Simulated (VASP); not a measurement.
# SrTiO3 (P1) in VASP: single point with PBEsol

Aim: the single point of SrTiO3 with PBEsol.

Everything below comes from runs of VASP 6.6.1. Logs are shortened: lines on timing, memory, paths and dates and some standing lists are left out, and cuts for length are marked.

## Step 1: The cell of the first run

The typed cell holds 5 atoms: a = 3.928 Å, b = 3.878 Å, c = 3.957 Å, α = 90.04°, β = 89.63°, γ = 90.79°.

## Step 2: Single point, PBEsol (atoms moved at random and the cell strained at random)

File INCAR:

```
PREC = Accurate
ENCUT = 520
EDIFF = 1E-6
ISMEAR = 0
SIGMA = 0.05
LREAL = F
LASPH = T
NELM = 60
ALGO = Normal
ISIF = 2
LWAVE = F
LCHARG = F
GGA = PS
NBANDS = 28
```

File KPOINTS:

```
Automatic mesh
0
Gamma
  8 8 8
```

File POSCAR:

```
SrTiO3
1.0
    3.9282871057     -0.0268231382      0.0128798474
   -0.0268231382      3.8774274637     -0.0014085777
    0.0128798474     -0.0014085777      3.9569445756
Sr Ti O
1 1 3
Direct
    0.0106943737     -0.0154506890      0.0039955706
    0.4640176795      0.4948650363      0.5154441981
   -0.0124155816      0.5302071964      0.5228471447
    0.5097208047     -0.0311609296      0.4786393488
    0.5279827237      0.5215393860     -0.0209262623
```

Potentials or basis: VASP PAW PBE potentials, release 64 (Sr_sv, Ti_sv, O).

Command:

```bash
> cat potpaw_PBE.64/Sr_sv/POTCAR potpaw_PBE.64/Ti_sv/POTCAR potpaw_PBE.64/O/POTCAR > POTCAR
> mpirun -np 1 vasp_std > vasp.out
```

OUTCAR:

```text
PREC = Accurate
   ENCUT = 520
   EDIFF = 1E-6
   ISMEAR = 0
   LREAL = F
   LASPH = T
   NELM = 60
   ISIF = 2
   GGA = PS

 ion  position               nearest neighbor table
   1  0.011  0.985  0.004-   3 2.59   5 2.60   3 2.71   4 2.71   4 2.73   5 2.73   5 2.84   4 2.85
                             3 2.85   4 2.87   5 2.89   3 2.95   2 3.25   2 3.27   2 3.32   2 3.34
   2  0.464  0.495  0.515-   4 1.85   5 1.86   3 1.88   4 2.05   3 2.06   5 2.14   1 3.25   1 3.27
                             1 3.32   1 3.34   1 3.45   1 3.49   1 3.53   1 3.56
   3  0.988  0.530  0.523-   2 1.88   2 2.06   1 2.59   1 2.71   1 2.85   1 2.95
   4  0.510  0.969  0.479-   2 1.85   2 2.05   1 2.71   1 2.73   1 2.85   1 2.87
   5  0.528  0.522  0.979-   2 1.86   2 2.14   1 2.60   1 2.73   1 2.84   1 2.89

  LATTYP: Found a triclinic cell.
 ALAT       =     5.5575809916
 B/A-ratio  =     0.7068542594
 C/A-ratio  =     1.5852614287
 COS(alpha) =     0.0001789993
 COS(beta)  =     0.6394552684
 COS(gamma) =     0.7022007003

  Lattice vectors:

 A1 = (   3.9154072583,  -0.0254145605,  -3.9440647282)
 A2 = (   3.9282871057,  -0.0268231382,   0.0128798474)
 A3 = (   0.0010634434,  -3.8746103083,  -7.9124805735)

Analysis of symmetry for initial positions (statically):
=====================================================================
 Subroutine PRICEL returns:
 Original cell was already a primitive cell.

 Routine SETGRP: Setting up the symmetry group for a
 triclinic supercell.

 Subroutine GETGRP returns: Found  1 space group operations
 (whereof  1 operations were pure point group operations)
 out of a pool of  2 trial point group operations.

The static configuration has the point symmetry C_1 .

Analysis of symmetry for dynamics (positions and initial velocities):
=====================================================================
 Subroutine PRICEL returns:
 Original cell was already a primitive cell.

 Routine SETGRP: Setting up the symmetry group for a
 triclinic supercell.

 Subroutine GETGRP returns: Found  1 space group operations
 (whereof  1 operations were pure point group operations)
 out of a pool of  2 trial point group operations.

The dynamic configuration has the point symmetry C_1 .

 Subroutine INISYM returns: Found  1 space group operations
 (whereof  1 operations are pure point group operations),
 and found     1 'primitive' translations

----------------------------------------------------------------------------------------

                                     Primitive cell

  volume of cell :      60.2673

  direct lattice vectors                    reciprocal lattice vectors
     3.928287106 -0.026823138  0.012879847     0.254578616  0.001760815 -0.000828026
    -0.026823138  3.877427464 -0.001408578     0.001760815  0.257915167  0.000086080
     0.012879847 -0.001408578  3.956944576    -0.000828026  0.000086080  0.252722970

  length of vectors
     3.928399796  3.877520497  3.956965788     0.254586052  0.257921192  0.252724341

  position of ions in fractional coordinates (direct lattice)
     0.010694374  0.984549311  0.003995571
     0.464017680  0.494865036  0.515444198
     0.987584418  0.530207196  0.522847145
     0.509720805  0.968839070  0.478639349
     0.527982724  0.521539386  0.979073738

  ion indices of the primitive-cell ions
   primitive index   ion index
                 1           1
                 2           2
                 3           3
                 4           4
                 5           5

----------------------------------------------------------------------------------------

 KPOINTS: Automatic mesh

Automatic generation of k-mesh.
 Grid dimensions read from file:
 generate k-points for:    8    8    8

 Generating k-lattice:

  Cartesian coordinates                     Fractional coordinates (reciprocal lattice)
     0.031822327  0.000220102 -0.000103503     0.125000000 -0.000000000  0.000000000
     0.000220102  0.032239396  0.000010760    -0.000000000  0.125000000  0.000000000
    -0.000103503  0.000010760  0.031590371     0.000000000  0.000000000  0.125000000

  Length of vectors
     0.031823257  0.032240149  0.031590543

  Shift w.r.t. Gamma in fractional coordinates (k-lattice)
     0.000000000  0.000000000  0.000000000

 Subroutine IBZKPT returns following result:
 ===========================================

 Found    260 irreducible k-points:

 Following reciprocal coordinates:
            Coordinates               Weight
  0.000000  0.000000  0.000000      1.000000
  0.125000 -0.000000  0.000000      2.000000
  0.250000 -0.000000  0.000000      2.000000
  0.375000 -0.000000  0.000000      2.000000
  0.500000 -0.000000  0.000000      1.000000
  0.000000  0.125000  0.000000      2.000000
[... 16 lines left out ...]
  0.125000  0.375000  0.000000      2.000000
  0.250000  0.375000  0.000000      2.000000
 [... further k-points ...]
   k-points           NKPTS =    260   k-points in BZ     NKDIM =    260   number of bands    NBANDS=     28
   number of dos      NEDOS =    301   number of ions     NIONS =      5
   total plane-waves  NPLWV =  27000
   dimension x,y,z NGX =    30 NGY =   30 NGZ =   30
   dimension x,y,z NGXF=    60 NGYF=   60 NGZF=   60
   ions per type =               1   1   3
   NGX,Y,Z   is equivalent  to a cutoff of  12.70, 12.86, 12.60 a.u.
   NGXF,Y,Z  is equivalent  to a cutoff of  25.39, 25.72, 25.21 a.u.
 SYSTEM =  unknown system
   PREC   = accura    normal or accurate (medium, high low for compatibility)
   ISTART =      0    job   : 0-new  1-cont  2-samecut
   ICHARG =      2    charge: 1-file 2-atom 10-const
   ISPIN  =      1    spin polarized calculation?
   LNONCOLLINEAR =      F non collinear calculations
   LSORBIT =      F    spin-orbit coupling
   LASPH  =      T    aspherical Exc in radial PAW
   ENCUT  =  520.0 eV  38.22 Ry    6.18 a.u.   7.30  7.21  7.36*2*pi/ulx,y,z
   NELM   =     60;   NELMIN=  2; NELMDL= -5     # of ELM steps
   EDIFF  = 0.1E-05   stopping-criterion for ELM
   LREAL  =      F    real-space projection
   EDIFFG = 0.1E-04   stopping-criterion for IOM
   NSW    =      0    number of steps for IOM
   IBRION =     -1    ionic relax: 0-MD 1-quasi-New 2-CG
   NFREE  =      0    steps in history (QN), initial steepest desc. (CG)
   ISIF   =      2    stress and relaxation
   ISYM   =      2    0-nonsym 1-usesym 2-fastsym
   POTIM  = 0.5000    time-step for ionic-motion
   TEBEG  =    0.0;   TEEND  =   0.0 temperature during run
   PSTRESS=    0.0 pullay stress
   NELECT =      40.0000    total number of electrons
   NUPDOWN=      -1.0000    fix difference up-down
   EMIN   =  10.00;   EMAX   =-10.00  energy-range for DOS
   EFERMI =   0.00;   METHOD = LEGACY
   ISMEAR =     0;   SIGMA  =   0.05  broadening in eV -4-tet -1-fermi 0-gaus
   EFERMI_NEDOS =   21; number of points for ismear=-14 and -15
   IALGO  =     38    algorithm
   IMIX   =      4    mixing-type and parameters
     AMIX     =   0.40;   BMIX     =  1.00
     AMIX_MAG =   1.60;   BMIX_MAG =  1.00
  volume/ion in A,a.u.               =      12.05        81.34
  Fermi-wavevector in a.u.,A,eV,Ry     =   1.428020  2.698566 27.745557  2.039241
  Thomas-Fermi vector in A             =   2.548127
   LORBIT       =      0    0 simple, 1 ext, 2 COOP (PROOUT), +10 PAW based schemes
   GGA     = PS    functional components
   LHFCALC =     F    Hartree Fock is set to
   AEXX    =    0.0000 exact exchange contribution
   IVDW    =     0    specifies the selected vdW correction
   LEPSILON=     F    determine dielectric tensor
   LRPA    =     F    only Hartree local field effects (RPA)
 non-spin polarized calculation
 Gauss-broadening in eV      SIGMA  =   0.05
  energy-cutoff  :      520.00
  volume of cell :       60.27
 maximum number of plane-waves:      1644
 NGX is ok and might be reduce to    30

 number of electron      39.9999998 magnetization

 Free energy of the ion-electron system (eV)
  ---------------------------------------------------
  ext. energy  EPLUGINS =         0.00000000
  ---------------------------------------------------
  free energy    TOTEN  =       -41.53969365 eV

  energy without entropy =      -41.53969365  energy(sigma->0) =      -41.53969365

 E-fermi :   4.3617     XC(G=0): -11.4613

 val. band max:        3.9856520043   @ k =   0.5000   0.5000   0.5000
 cond. band min:       6.1115883369   @ k =   0.0000   0.0000   0.0000
 fundamental gap:      2.1259363326
 Fermi energy:         4.3617247539

 k-point     1 :       0.0000    0.0000    0.0000
  band No.  band energies     occupation
      1     -52.1504      2.00000
      2     -28.7484      2.00000
      3     -28.5543      2.00000
      4     -28.5415      2.00000
      5     -28.5114      2.00000
      6     -13.4116      2.00000
[... 20 lines left out ...]
     27       9.3574      0.00000
     28       9.7119      0.00000

 k-point     2 :       0.1250   -0.0000    0.0000
  band No.  band energies     occupation
      1     -52.1502      2.00000
      2     -28.7534      2.00000
      3     -28.5541      2.00000
      4     -28.5413      2.00000
      5     -28.5125      2.00000
      6     -13.4133      2.00000
[... 20 lines left out ...]
     27       9.6210      0.00000
     28      10.1181      0.00000

 k-point     3 :       0.2500   -0.0000    0.0000
  band No.  band energies     occupation
      1     -52.1496      2.00000
      2     -28.7667      2.00000
      3     -28.5533      2.00000
      4     -28.5405      2.00000
      5     -28.5144      2.00000
      6     -13.4634      2.00000
[... 20 lines left out ...]
     27      10.2700      0.00000
     28      11.1444      0.00000

 k-point     4 :       0.3750   -0.0000    0.0000
  band No.  band energies     occupation
      1     -52.1491      2.00000
      2     -28.7817      2.00000
      3     -28.5519      2.00000
      4     -28.5396      2.00000
      5     -28.5153      2.00000
      6     -13.5570      2.00000
[... 20 lines left out ...]
     27      10.9575      0.00000
     28      12.0197      0.00000

 k-point     5 :       0.5000   -0.0000    0.0000
  band No.  band energies     occupation
      1     -52.1489      2.00000
      2     -28.7883      2.00000
      3     -28.5511      2.00000
      4     -28.5392      2.00000
      5     -28.5155      2.00000
      6     -13.6022      2.00000
[... 20 lines left out ...]
     27      11.2649      0.00000
     28      11.9771      0.00000

 k-point     6 :       0.0000    0.1250    0.0000
  band No.  band energies     occupation
      1     -52.1501      2.00000
      2     -28.7544      2.00000
      3     -28.5560      2.00000
      4     -28.5409      2.00000
      5     -28.5107      2.00000
      6     -13.4160      2.00000
[... 463 lines left out ...]
      5     -28.5107      2.00000
      6     -13.4137      2.00000
[... 20 lines left out ...]
     27      10.4540      0.00000
     28      11.1799      0.00000

 k-point    22 :       0.0000    0.3750    0.0000
  band No.  band energies     occupation
      1     -52.1489      2.00000
      2     -28.7902      2.00000
      3     -28.5513      2.00000
      4     -28.5393      2.00000
      5     -28.5121      2.00000
      6     -13.5705      2.00000
[... 20 lines left out ...]
     27      11.0070      0.00000
     28      11.9532      0.00000

 k-point    23 :       0.1250    0.3750    0.0000
  band No.  band energies     occupation
      1     -52.1486      2.00000
      2     -28.7838      2.00000
      3     -28.5554      2.00000
      4     -28.5399      2.00000
      5     -28.5203      2.00000
      6     -13.4998      2.00000
[... 20 lines left out ...]
     27      11.2008      0.00000
     28      12.1616      0.00000

 k-point    24 :       0.2500    0.3750    0.0000
  band No.  band energies     occupation
      1     -52.1481      2.00000
      2     -28.7644      2.00000
      3     -28.5742      2.00000
      4     -28.5423      2.00000
      5     -28.5344      2.00000
      6     -13.3099      2.00000
[... 20 lines left out ...]
     27      11.8500      0.00000
     28      12.1393      0.00000

 [... further k-points ...]

------------------------ aborting loop because EDIFF is reached ----------------------------------------

  FORCE on cell =-STRESS in cart. coord.  units (eV):
  Direction    XX          YY          ZZ          XY          YZ          ZX
  --------------------------------------------------------------------------------------
  -------------------------------------------------------------------------------------
  Total       -0.3968709      0.3815445     -0.3767195      0.6794676     -0.2203248     -0.5322034
  in kB      -10.5506256     10.1431797    -10.0149085     18.0633230     -5.8572291    -14.1483742
  external PRESSURE =      -3.4741182 kB  Pullay stress =       0.0000000 kB

 VOLUME and BASIS-vectors are now :
 -----------------------------------------------------------------------------
  energy-cutoff  :      520.00
  volume of cell :       60.27
      direct lattice vectors                 reciprocal lattice vectors
     3.928287106 -0.026823138  0.012879847     0.254578616  0.001760815 -0.000828026
    -0.026823138  3.877427464 -0.001408578     0.001760815  0.257915167  0.000086080
     0.012879847 -0.001408578  3.956944576    -0.000828026  0.000086080  0.252722970

 POSITION                                       TOTAL-FORCE (eV/Angst)
 -----------------------------------------------------------------------------------
      0.01565      3.81723      0.01456        -0.605009     -0.022823      0.094585
      1.81616      1.90563      2.04486         0.738813     -0.106292     -0.096041
      3.87203      2.02861      2.08085         1.242667     -1.203966     -0.685913
      1.98251      3.74226      1.89915        -0.508362      2.385199     -0.189657
      2.07269      2.00669      3.88021        -0.868110     -1.052118      0.877026
 -----------------------------------------------------------------------------------
    total drift:                               -0.000281     -0.000135     -0.000611

  FREE ENERGIE OF THE ION-ELECTRON SYSTEM (eV)
  ---------------------------------------------------
  free  energy   TOTEN  =       -41.5396936524 eV

  energy  without entropy=      -41.5396936524  energy(sigma->0) =      -41.53969365
```

Wall time 3.2 min (1 thread of Intel Xeon 6975P-C (Granite Rapids), shared host); peak memory 0.5 GiB.

Results:

| Quantity | Value |
| --- | --- |
| Free energy | -41.5397 eV |
| Pressure | -0.3 GPa |
| Largest force | 2.446 eV/Å |
| Band gap on the k mesh | 2.13 eV (least direct gap 2.57 eV) |

Forces in eV/Å, atoms in the order of the input:
```
Sr  -0.605 -0.023  0.095
Ti   0.739 -0.106 -0.096
O    1.243 -1.204 -0.686
O   -0.508  2.385 -0.190
O   -0.868 -1.052  0.877
```

Caveat: the cell differs from its parent crystal (atoms moved at random and the cell strained at random); the PAW data sets were made with another functional, which shifts forces and pressure a little. A k mesh can miss the band edges.
